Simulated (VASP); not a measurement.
A run of VASP 6.6.1 is set up as follows.

The input INCAR:

```
  ALGO = Normal
  EDIFF = 1E-6
  ENCUT = 500
  GGA = PE
  GGA_COMPAT = F
  ISIF = 2
  ISMEAR = 0
  LASPH = T
  LCHARG = F
  LREAL = F
  LWAVE = F
  NBANDS = 33
  NELM = 120
  PREC = Accurate
  SIGMA = 0.2
```

KPOINTS

```
k-points
0
Gamma
  2 2 5
```

The input POSCAR:

```
AsSe3
1.0
    9.7197077259     -0.0000000029      0.0000000000
   -4.8598538604      8.4175138095      0.0000000000
    0.0000000000      0.0000000000      3.1314308864
As Se
2 6
Direct
    0.6666666667      0.3333333333      0.2500000000
    0.3333333333      0.6666666667      0.7500000000
    0.4233635427      0.2116817713      0.7500000000
    0.7883182287      0.2116817713      0.7500000000
    0.7883182287      0.5766364573      0.7500000000
    0.5766364573      0.7883182287      0.2500000000
    0.2116817713      0.7883182287      0.2500000000
    0.2116817713      0.4233635427      0.2500000000
```

Potentials or basis: VASP PAW PBE potentials, release 64 (As, Se).

The run is started by

```sh
$ cat potpaw_PBE.64/As/POTCAR potpaw_PBE.64/Se/POTCAR > POTCAR
$ mpirun -np 1 vasp_std > vasp.out
```

Q: Predict the largest force.

A: 0.044 eV/Å.

Q: What does it give for the pressure?

A: -0.2 GPa.

Q: What does it give for the band gap on the k mesh?

A: Zero (bands 23 and 24 overlap by 1.54 eV).

Stress tensor (GPa, compression positive):
```
-0.09  0.00  0.00
 0.00 -0.09  0.00
 0.00  0.00 -0.28
```

Caveat: the k points lie up to 0.40 Å⁻¹ apart, too coarse for converged energies and pressures of a metal; this functional lacks dispersion, which binds layers or chains, so the pressure and a relaxed spacing across them are unreliable.

The PBE single point behind this (8 atoms in its input) needed 44 s of wall time on one MPI rank of Intel Xeon 8481C. The host was shared with other jobs.
